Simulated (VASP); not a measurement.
Here is a VASP 6.6.1 calculation.

File INCAR:

```
SYSTEM = Ir
ALGO = Normal
EDIFF = 1E-6
ENCUT = 500
GGA = PE
GGA_COMPAT = .False.
ISIF = 2
ISMEAR = -1
LASPH = .True.
LCHARG = .False.
LREAL = .False.
LWAVE = .False.
NBANDS = 10
NELM = 120
PREC = Accurate
SIGMA = 0.05
```

File KPOINTS:

```
k-points
0
Gamma
  12 12 12
  0 0 0
```

POSCAR

```
Ir
1.0
    0.0000000000      1.9156000000      1.9156000000
    1.8772880000      0.0000000000      1.9156000000
    1.8772880000      1.9156000000      0.0000000000
Ir
1
Direct
    0.0000000000      0.0000000000      0.0000000000
```

Potentials or basis: VASP PAW PBE potentials, release 64 (Ir).

Launch:

```console
$ cat potpaw_PBE.64/Ir/POTCAR > POTCAR
$ mpirun -np 1 vasp_std > vasp.out
```

**Question.** What does it give for the band gap on the k mesh?

**Answer.** Zero (an odd number of electrons rules out a gap without spin polarisation).

**Question.** What does it give for the pressure?

**Answer.** 20.6 GPa.

Stress tensor (GPa, compression positive):
```
26.29  0.00  0.00
 0.00 17.70  0.00
 0.00  0.00 17.70
```

Caveat: the stress differs along the axes, from 18 to 26 GPa; spin-orbit coupling is left out, which moves the levels of the heavy elements.

Time and hardware: the PBE single point behind this needed 14 s of wall time on one MPI rank of AMD EPYC 7R13. The host was shared with other jobs, which can slow a run.
